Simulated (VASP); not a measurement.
# AlP3 (R-3c) in VASP: single point with PBE

Aim: the single point of AlP3 with PBE.

All numbers are computed with VASP 6.6.1; they aren't measurements. Logs are shortened: lines on timing, memory, paths and dates and some standing lists are left out, and cuts for length are marked.

### Step 1. The cell of the first run

Symmetry: R-3c, No. 167, trigonal system. The conventional cell has a = 5.850 Å, b = 5.850 Å, c = 14.768 Å, α = 90.00°, β = 90.00°, γ = 120.00°. Al (site symmetry -3) has 6 P at 2.13 Å within 2.8 Å. P (site symmetry 2) has 2 Al at 2.13 Å within 2.8 Å.

### Step 2. Single point, PBE

The input, INCAR:

```
ALGO = Normal
EDIFF = 1E-6
ENCUT = 500
GGA = PE
GGA_COMPAT = False
ISIF = 2
ISMEAR = 0
LASPH = True
LCHARG = False
LREAL = False
LWAVE = False
NBANDS = 28
NELM = 120
PREC = Accurate
SIGMA = 0.1
```

The input, KPOINTS:

```
k-points
0
Gamma
  6 6 6
```

The input, POSCAR:

```
AlP3
1.0
    2.9250838257      1.6887979341      4.9225762736
   -2.9250838257      1.6887979341      4.9225762736
    0.0000000000     -3.3775958683      4.9225762736
Al P
2 6
Direct
    0.5000000000      0.5000000000      0.5000000000
    0.0000000000      0.0000000000      0.0000000000
    0.1775000000      0.3225000000      0.7500000000
    0.7500000000      0.1775000000      0.3225000000
    0.3225000000      0.7500000000      0.1775000000
    0.8225000000      0.6775000000      0.2500000000
    0.2500000000      0.8225000000      0.6775000000
    0.6775000000      0.2500000000      0.8225000000
```

Potentials or basis: VASP PAW PBE potentials, release 64 (Al, P).

Command:

```console
> cat potpaw_PBE.64/Al/POTCAR potpaw_PBE.64/P/POTCAR > POTCAR
> mpirun -np 1 vasp_std > vasp.out
```

OUTCAR:

```text
EDIFF = 1E-6
   ENCUT = 500
   GGA = PE
   ISIF = 2
   ISMEAR = 0
   LASPH = True
   LREAL = False
   NELM = 120
   PREC = Accurate

 ion  position               nearest neighbor table
   1  0.500  0.500  0.500-   3 2.13   6 2.13   5 2.13   8 2.13   7 2.13   4 2.13
   2  0.000  0.000  0.000-   3 2.13   6 2.13   4 2.13   7 2.13   5 2.13   8 2.13
   3  0.178  0.322  0.750-   1 2.13   2 2.13
   4  0.750  0.178  0.322-   2 2.13   1 2.13
   5  0.322  0.750  0.178-   1 2.13   2 2.13
   6  0.822  0.678  0.250-   1 2.13   2 2.13
   7  0.250  0.822  0.678-   2 2.13   1 2.13
   8  0.678  0.250  0.822-   1 2.13   2 2.13

  LATTYP: Found a trigonal (rhomboedric) cell.
 ALAT       =     5.9699171702
 COS(alpha) =     0.5198576460

  Lattice vectors:

 A1 = (   2.9250838257,   1.6887979341,   4.9225762736)
 A2 = (  -2.9250838257,   1.6887979341,   4.9225762736)
 A3 = (   0.0000000000,  -3.3775958683,   4.9225762736)

Analysis of symmetry for initial positions (statically):
=====================================================================
 Subroutine PRICEL returns:
 Original cell was already a primitive cell.

 Routine SETGRP: Setting up the symmetry group for a
 trigonal (rhombohedral) supercell.

 Subroutine GETGRP returns: Found 12 space group operations
 (whereof  6 operations were pure point group operations)
 out of a pool of 12 trial point group operations.

The static configuration has the point symmetry S_6 .
 The point group associated with its full space group is D_3d.

Analysis of symmetry for dynamics (positions and initial velocities):
=====================================================================
 Subroutine PRICEL returns:
 Original cell was already a primitive cell.

 Routine SETGRP: Setting up the symmetry group for a
 trigonal (rhombohedral) supercell.

 Subroutine GETGRP returns: Found 12 space group operations
 (whereof  6 operations were pure point group operations)
 out of a pool of 12 trial point group operations.

The dynamic configuration has the point symmetry S_6 .
 The point group associated with its full space group is D_3d.

 Subroutine INISYM returns: Found 12 space group operations
 (whereof  6 operations are pure point group operations),
 and found     1 'primitive' translations

----------------------------------------------------------------------------------------

                                     Primitive cell

  volume of cell :     145.9015

  direct lattice vectors                    reciprocal lattice vectors
     2.925083826  1.688797934  4.922576274     0.170935272  0.098689525  0.067715220
    -2.925083826  1.688797934  4.922576274    -0.170935272  0.098689525  0.067715220
     0.000000000 -3.377595868  4.922576274     0.000000000 -0.197379051  0.067715220

  length of vectors
     5.969917170  5.969917170  5.969917170     0.208671610  0.208671610  0.208671610

  position of ions in fractional coordinates (direct lattice)
     0.500000000  0.500000000  0.500000000
     0.000000000  0.000000000  0.000000000
     0.177500000  0.322500000  0.750000000
     0.750000000  0.177500000  0.322500000
     0.322500000  0.750000000  0.177500000
     0.822500000  0.677500000  0.250000000
     0.250000000  0.822500000  0.677500000
     0.677500000  0.250000000  0.822500000

  ion indices of the primitive-cell ions
   primitive index   ion index
                 1           1
                 2           2
                 3           3
                 4           4
                 5           5
                 6           6
                 7           7
                 8           8

----------------------------------------------------------------------------------------

 KPOINTS: k-points

Automatic generation of k-mesh.
 Grid dimensions read from file:
 generate k-points for:    6    6    6

 Generating k-lattice:

  Cartesian coordinates                     Fractional coordinates (reciprocal lattice)
     0.028489212  0.016448254  0.011285870     0.166666667  0.000000000  0.000000000
    -0.028489212  0.016448254  0.011285870     0.000000000  0.166666667  0.000000000
     0.000000000 -0.032896508  0.011285870     0.000000000  0.000000000  0.166666667

  Length of vectors
     0.034778602  0.034778602  0.034778602

  Shift w.r.t. Gamma in fractional coordinates (k-lattice)
     0.000000000  0.000000000  0.000000000

 Subroutine IBZKPT returns following result:
 ===========================================

 Found     32 irreducible k-points:

 Following reciprocal coordinates:
            Coordinates               Weight
  0.000000  0.000000  0.000000      1.000000
  0.166667 -0.000000  0.000000      6.000000
  0.333333  0.000000  0.000000      6.000000
  0.500000  0.000000  0.000000      3.000000
  0.166667  0.166667  0.000000      6.000000
  0.333333  0.166667  0.000000     12.000000
[... 16 lines left out ...]
  0.500000  0.500000  0.166667      6.000000
 -0.333333  0.500000  0.166667     12.000000
 [... further k-points ...]
   k-points           NKPTS =     32   k-points in BZ     NKDIM =     32   number of bands    NBANDS=     28
   number of dos      NEDOS =    301   number of ions     NIONS =      8
   total plane-waves  NPLWV = 110592
   dimension x,y,z NGX =    48 NGY =   48 NGZ =   48
   dimension x,y,z NGXF=    96 NGYF=   96 NGZF=   96
   ions per type =               2   6
   NGX,Y,Z   is equivalent  to a cutoff of  13.37, 13.37, 13.37 a.u.
   NGXF,Y,Z  is equivalent  to a cutoff of  26.73, 26.73, 26.73 a.u.
 SYSTEM =  unknown system
   PREC   = accura    normal or accurate (medium, high low for compatibility)
   ISTART =      0    job   : 0-new  1-cont  2-samecut
   ICHARG =      2    charge: 1-file 2-atom 10-const
   ISPIN  =      1    spin polarized calculation?
   LNONCOLLINEAR =      F non collinear calculations
   LSORBIT =      F    spin-orbit coupling
   LASPH  =      T    aspherical Exc in radial PAW
   ENCUT  =  500.0 eV  36.75 Ry    6.06 a.u.  10.88 10.88 10.88*2*pi/ulx,y,z
   NELM   =    120;   NELMIN=  2; NELMDL= -5     # of ELM steps
   EDIFF  = 0.1E-05   stopping-criterion for ELM
   LREAL  =      F    real-space projection
   EDIFFG = 0.1E-04   stopping-criterion for IOM
   NSW    =      0    number of steps for IOM
   IBRION =     -1    ionic relax: 0-MD 1-quasi-New 2-CG
   NFREE  =      0    steps in history (QN), initial steepest desc. (CG)
   ISIF   =      2    stress and relaxation
   ISYM   =      2    0-nonsym 1-usesym 2-fastsym
   POTIM  = 0.5000    time-step for ionic-motion
   TEBEG  =    0.0;   TEEND  =   0.0 temperature during run
   PSTRESS=    0.0 pullay stress
   NELECT =      36.0000    total number of electrons
   NUPDOWN=      -1.0000    fix difference up-down
   EMIN   =  10.00;   EMAX   =-10.00  energy-range for DOS
   EFERMI =   0.00;   METHOD = LEGACY
   ISMEAR =     0;   SIGMA  =   0.10  broadening in eV -4-tet -1-fermi 0-gaus
   EFERMI_NEDOS =   21; number of points for ismear=-14 and -15
   IALGO  =     38    algorithm
   IMIX   =      4    mixing-type and parameters
     AMIX     =   0.40;   BMIX     =  1.00
     AMIX_MAG =   1.60;   BMIX_MAG =  1.00
  volume/ion in A,a.u.               =      18.24       123.07
  Fermi-wavevector in a.u.,A,eV,Ry     =   1.026808  1.940385 14.345084  1.054334
  Thomas-Fermi vector in A             =   2.160720
   LORBIT       =      0    0 simple, 1 ext, 2 COOP (PROOUT), +10 PAW based schemes
   GGA     = PE    functional components
   LHFCALC =     F    Hartree Fock is set to
   AEXX    =    0.0000 exact exchange contribution
   IVDW    =     0    specifies the selected vdW correction
   LEPSILON=     F    determine dielectric tensor
   LRPA    =     F    only Hartree local field effects (RPA)
 non-spin polarized calculation
 Gauss-broadening in eV      SIGMA  =   0.10
  energy-cutoff  :      500.00
  volume of cell :      145.90
 maximum number of plane-waves:      3725
 NGX is ok and might be reduce to    48
   NGX = 21   NGY = 21   NGZ = 21

 number of electron      35.9999998 magnetization

 Free energy of the ion-electron system (eV)
  ---------------------------------------------------
  ext. energy  EPLUGINS =         0.00000000
  ---------------------------------------------------
  free energy    TOTEN  =       -28.87295640 eV

  energy without entropy =      -28.84850410  energy(sigma->0) =      -28.86073025

 E-fermi :   6.0264     XC(G=0):  -9.7845

 val. band max:        6.0220946829   @ k =   0.3333   0.3333   0.1667
 cond. band min:       6.0652876101   @ k =   0.1667   0.1667   0.0000
 fundamental gap:      0.0431929273
 Fermi energy:         6.0263588551

 k-point     1 :       0.0000    0.0000    0.0000
  band No.  band energies     occupation
      1      -8.1553      2.00000
      2      -4.4610      2.00000
      3      -4.3809      2.00000
      4      -4.3809      2.00000
      5      -3.1512      2.00000
      6      -2.5734      2.00000
[... 20 lines left out ...]
     27      11.1079      0.00000
     28      11.1079      0.00000

 k-point     2 :       0.1667   -0.0000    0.0000
  band No.  band energies     occupation
      1      -8.0176      2.00000
      2      -5.0832      2.00000
      3      -4.3874      2.00000
      4      -4.3302      2.00000
      5      -2.8600      2.00000
      6      -2.8325      2.00000
[... 20 lines left out ...]
     27      11.3923      0.00000
     28      11.4903      0.00000

 k-point     3 :       0.3333    0.0000    0.0000
  band No.  band energies     occupation
      1      -7.6099      2.00000
      2      -6.0798      2.00000
      3      -4.1898      2.00000
      4      -4.1652      2.00000
      5      -3.3788      2.00000
      6      -3.3439      2.00000
[... 20 lines left out ...]
     27      11.5673      0.00000
     28      12.1329      0.00000

 k-point     4 :       0.5000    0.0000    0.0000
  band No.  band energies     occupation
      1      -6.9511      2.00000
      2      -6.9511      2.00000
      3      -3.9184      2.00000
      4      -3.9184      2.00000
      5      -3.7598      2.00000
      6      -3.7598      2.00000
[... 20 lines left out ...]
     27      11.8264      0.00000
     28      11.8264      0.00000

 k-point     5 :       0.1667    0.1667    0.0000
  band No.  band energies     occupation
      1      -7.9759      2.00000
      2      -4.9825      2.00000
      3      -4.5427      2.00000
      4      -4.5025      2.00000
      5      -3.3026      2.00000
      6      -2.5107      2.00000
[... 20 lines left out ...]
     27      11.2974      0.00000
     28      11.6885      0.00000

 k-point     6 :       0.3333    0.1667    0.0000
  band No.  band energies     occupation
      1      -7.6691      2.00000
      2      -5.7341      2.00000
      3      -4.5540      2.00000
      4      -4.3018      2.00000
      5      -3.9067      2.00000
      6      -2.7154      2.00000
[... 463 lines left out ...]
      5      -3.4992      2.00000
      6      -3.3243      2.00000
[... 20 lines left out ...]
     27      11.8805      0.00000
     28      12.2339      0.00000

 k-point    22 :      -0.1667    0.3333    0.1667
  band No.  band energies     occupation
      1      -7.3002      2.00000
      2      -6.1420      2.00000
      3      -4.8469      2.00000
      4      -4.4799      2.00000
      5      -3.9570      2.00000
      6      -2.9317      2.00000
[... 20 lines left out ...]
     27      11.5257      0.00000
     28      12.6380      0.00000

 k-point    23 :       0.5000    0.5000    0.1667
  band No.  band energies     occupation
      1      -7.1356      2.00000
      2      -6.1348      2.00000
      3      -4.9866      2.00000
      4      -4.6872      2.00000
      5      -4.4025      2.00000
      6      -2.5862      2.00000
[... 20 lines left out ...]
     27      11.7147      0.00000
     28      11.8195      0.00000

 k-point    24 :      -0.3333    0.5000    0.1667
  band No.  band energies     occupation
      1      -6.9023      2.00000
      2      -6.3442      2.00000
      3      -5.1505      2.00000
      4      -4.9381      2.00000
      5      -3.9767      2.00000
      6      -2.8401      2.00000
[... 20 lines left out ...]
     27      12.0866      0.00000
     28      12.1684      0.00000

 [... further k-points ...]

------------------------ aborting loop because EDIFF is reached ----------------------------------------

  FORCE on cell =-STRESS in cart. coord.  units (eV):
  Direction    XX          YY          ZZ          XY          YZ          ZX
  --------------------------------------------------------------------------------------
  -------------------------------------------------------------------------------------
  Total       23.6779992     23.6779992     23.6516847      0.0000000     -0.0000000      0.0000000
  in kB      260.0134862    260.0134862    259.7245208      0.0000000     -0.0000000      0.0000000
  external PRESSURE =     259.9171644 kB  Pullay stress =       0.0000000 kB

 VOLUME and BASIS-vectors are now :
 -----------------------------------------------------------------------------
  energy-cutoff  :      500.00
  volume of cell :      145.90
      direct lattice vectors                 reciprocal lattice vectors
     2.925083826  1.688797934  4.922576274     0.170935272  0.098689525  0.067715220
    -2.925083826  1.688797934  4.922576274    -0.170935272  0.098689525  0.067715220
     0.000000000 -3.377595868  4.922576274     0.000000000 -0.197379051  0.067715220

 POSITION                                       TOTAL-FORCE (eV/Angst)
 -----------------------------------------------------------------------------------
      0.00000     -0.00000      7.38386        -0.000000      0.000000      0.000000
      0.00000      0.00000      0.00000        -0.000000     -0.000000      0.000000
     -0.42414     -1.68880      6.15322        -0.914656      0.000000      0.000000
      1.67461      0.47709      6.15322         0.457328     -0.792115      0.000000
     -1.25047      1.21171      6.15322         0.457328      0.792115      0.000000
      0.42414      1.68880      8.61451         0.914656      0.000000     -0.000000
     -1.67461     -0.47709      8.61451        -0.457328      0.792115      0.000000
      1.25047     -1.21171      8.61451        -0.457328     -0.792115      0.000000
 -----------------------------------------------------------------------------------
    total drift:                               -0.000000      0.000000     -0.000000

  FREE ENERGIE OF THE ION-ELECTRON SYSTEM (eV)
  ---------------------------------------------------
  free  energy   TOTEN  =       -28.8729563979 eV

  energy  without entropy=      -28.8485040966  energy(sigma->0) =      -28.86073025
```

It took 2 min on 1 thread of Intel Xeon (Emerald Rapids), shared host; peak memory 0.35 GiB.

Results:

* Free energy: -28.8730 eV
* Pressure: 26.0 GPa
* Largest force: 0.915 eV/Å
* Band gap on the k mesh: zero (bands 18 and 19 overlap by 1.60 eV)

Forces in eV/Å, atoms in the order of the input:
```
Al   0.000  0.000  0.000
Al   0.000  0.000  0.000
P   -0.915  0.000  0.000
P    0.457 -0.792  0.000
P    0.457  0.792  0.000
P    0.915  0.000  0.000
P   -0.457  0.792  0.000
P   -0.457 -0.792  0.000
```

Caveat: the cell stands under pressure.

The gap in the log of VASP goes by the Fermi energy; the results here count the filled bands.